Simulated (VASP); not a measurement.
Write the native input for VASP 6.6.1 that does the following.

```
Task                   : single point
Functional             : r2SCAN
Potentials or basis    : VASP PAW PBE potentials, release 64 (Ge_d)
Cutoff                 : 520 eV
k mesh                 : 8 × 8 × 8
Occupations            : fermi-dirac, width 0.05 eV
Spin                   : non-collinear spin, zero start, spin-orbit coupling
Starting moments       : [[0.0, 0.0, 0.0], [0.0, 0.0, 0.0]] μB
Dipole correction      : no
Further INCAR settings : ALGO = Normal; EDIFF = 1e-06; NBANDS = 40
```

Crystal: Ge.

```
CELL_PARAMETERS angstrom
0.00000 2.82891 2.82891
2.82891 0.00000 2.82891
2.82891 2.82891 0.00000
ATOMIC_POSITIONS crystal
Ge 0.75000 0.75000 0.75000
Ge 0.50000 0.50000 0.50000
```

The input as run:

POSCAR

```
Ge
1.0
    0.0000000000      2.8289100000      2.8289100000
    2.8289100000      0.0000000000      2.8289100000
    2.8289100000      2.8289100000      0.0000000000
Ge
2
Direct
    0.7500000000      0.7500000000      0.7500000000
    0.5000000000      0.5000000000      0.5000000000
```

INCAR.step1

```
SYSTEM = Ge
ALGO     = Normal         ! electronic algorithm
EDIFF    = 1E-4           ! SCF threshold, eV
ENCUT    = 520            ! plane-wave cutoff, eV
GGA      = PE             ! functional
GGA_COMPAT= .FALSE.      
ISMEAR   = -1             ! smearing method
LASPH    = .TRUE.         ! aspherical terms in the spheres
LCHARG   = .FALSE.        ! write CHGCAR
LREAL    = .FALSE.        ! projectors in reciprocal space
LSORBIT  = .TRUE.         ! spin-orbit coupling
LWAVE    = .TRUE.         ! write WAVECAR
MAGMOM   = 0 0 0 0 0 0    ! initial moments
NBANDS   = 40             ! bands
NELM     = 150            ! most SCF steps
PREC     = Accurate       ! precision mode
SIGMA    = 0.05           ! smearing width, eV
```

INCAR.step2

```
SYSTEM = Ge
ALGO     = Normal         ! electronic algorithm
EDIFF    = 1E-6           ! SCF threshold, eV
ENCUT    = 520            ! plane-wave cutoff, eV
GGA_COMPAT= .FALSE.      
ISIF     = 2              ! what is computed and relaxed
ISMEAR   = -1             ! smearing method
ISTART   = 1            
LASPH    = .TRUE.         ! aspherical terms in the spheres
LCHARG   = .FALSE.        ! write CHGCAR
LMIXTAU  = .TRUE.       
LORBIT   = 11             ! projections on sites
LORBMOM  = .TRUE.       
LREAL    = .FALSE.        ! projectors in reciprocal space
LSORBIT  = .TRUE.         ! spin-orbit coupling
LWAVE    = .FALSE.        ! write WAVECAR
MAGMOM   = 0 0 0 0 0 0    ! initial moments
METAGGA  = R2SCAN         ! meta-GGA
NBANDS   = 40             ! bands
NELM     = 150            ! most SCF steps
PREC     = Accurate       ! precision mode
SIGMA    = 0.05           ! smearing width, eV
```

KPOINTS

```
k-points
0
G
  8 8 8
  0 0 0
```

Potentials or basis: VASP PAW PBE potentials, release 64 (Ge_d).

Launch:

```bash
$ cat potpaw_PBE.64/Ge_d/POTCAR > POTCAR
$ cp INCAR.step1 INCAR
$ mpirun -np 1 vasp_ncl > vasp.out
$ cp INCAR.step2 INCAR
$ mpirun -np 1 vasp_ncl > vasp.out
```

It gave:

The pressure is 0.7 GPa, the net moment is 0.00 μB per cell and the valence electrons inside the program's atomic spheres are Ge 12.42.

Caveat: the PAW data sets were made with another functional, which shifts forces and pressure a little.

It took 4.8 min on 1 thread of Intel(R) Xeon(R) 6975P-C (Granite Rapids) (shared host), peak memory 0.35 GiB.
